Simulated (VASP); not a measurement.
Set up this calculation in VASP 6.6.1, as the native input.

```
Task                   : single point
Functional             : PBEsol
Potentials or basis    : VASP PAW PBE potentials, release 64 (Ni)
Cutoff                 : 520 eV
k mesh                 : 10 × 10 × 15
Occupations            : fermi-dirac, width 0.1 eV
Spin                   : no spin polarisation
Dipole correction      : no
Further INCAR settings : ALGO = Normal; EDIFF = 1e-06; NBANDS = 22
```

The structure of Ni lies in POSCAR:

```
Ni
1.0
    3.7667879463      0.0000000000      0.0000000000
   -1.8833939732      3.2621340522      0.0000000000
    0.0000000000      0.0000000000      2.2654277508
Ni
3
Direct
    1.0000000000      1.0000000000      0.0000000000
    0.3333333333      0.6666666667      0.5000000000
    0.6666666667      0.3333333333      0.5000000000
```

This cell differs from its parent crystal: volume scaled by 0.88.

The input as run:

INCAR

```
SYSTEM = Ni
  PREC = Accurate
  ENCUT = 520
  EDIFF = 1E-6
  ISMEAR = -1
  SIGMA = 0.1
  LREAL = .FALSE.
  LASPH = .TRUE.
  NELM = 100
  ALGO = Normal
  ISIF = 2
  LWAVE = .FALSE.
  LCHARG = .FALSE.
  GGA = PS
  NBANDS = 22
```

KPOINTS

```
regular mesh
0
G
  10 10 15
  0 0 0
```

Potentials or basis: VASP PAW PBE potentials, release 64 (Ni).

Run with:

```sh
$ cat potpaw_PBE.64/Ni/POTCAR > POTCAR
$ mpirun -np 1 vasp_std > vasp.out
```

Results of the run:

```
Pressure               : 38.2 GPa
Band gap on the k mesh : zero (band 15 reaches 12.03 eV, above the bottom of band 16 at 11.32 eV)
```

Caveat: the PAW data sets were made with another functional, which shifts forces and pressure a little; the run has no spin polarisation.

Wall time 47 s on 1 thread of Intel(R) Xeon(R) Platinum 8259CL CPU @ 2.50GHz (Skylake/Cascade Lake), with other jobs on the host, peak memory 0.17 GiB.
